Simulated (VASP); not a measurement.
A run of VASP 6.6.1 is set up as follows.

Contents of INCAR:

```
SYSTEM = Pd
ALGO     = Normal         ! electronic algorithm
EDIFF    = 1E-6           ! SCF threshold, eV
ENCUT    = 520            ! plane-wave cutoff, eV
GGA      = PS             ! functional
ISIF     = 2              ! what is computed and relaxed
ISMEAR   = 1              ! smearing method
LASPH    = .TRUE.         ! aspherical terms in the spheres
LCHARG   = .FALSE.        ! write CHGCAR
LREAL    = .FALSE.        ! projectors in reciprocal space
LWAVE    = .FALSE.        ! write WAVECAR
NBANDS   = 11             ! bands
NELM     = 60             ! most SCF steps
PREC     = Accurate       ! precision mode
SIGMA    = 0.1            ! smearing width, eV
```

File KPOINTS:

```
k-points
0
G
  18 18 18
  0 0 0
```

Contents of POSCAR:

```
Pd
1.0
    0.0000000000      1.9371379418      1.9371379418
    1.9371379418      0.0000000000      1.9371379418
    1.9371379418      1.9371379418      0.0000000000
Pd
1
Direct
    0.0000000000      0.0000000000      0.0000000000
```

Potentials or basis: VASP PAW PBE potentials, release 64 (Pd).

Command:

```bash
$ cat potpaw_PBE.64/Pd/POTCAR > POTCAR
$ mpirun -np 1 vasp_std > vasp.out
```

(1) Estimate the band gap on the k mesh.

(2) Predict the pressure.

Results:

(1) zero (bands 5 and 6 overlap by 1.62 eV).

(2) -0.3 GPa.

Caveat: the PAW data sets were made with another functional, which shifts forces and pressure a little.

The PBEsol single point behind this took 21 s (wall time) on one MPI rank of Intel Xeon 6975P-C (Granite Rapids). The host was shared, so the time is rough.
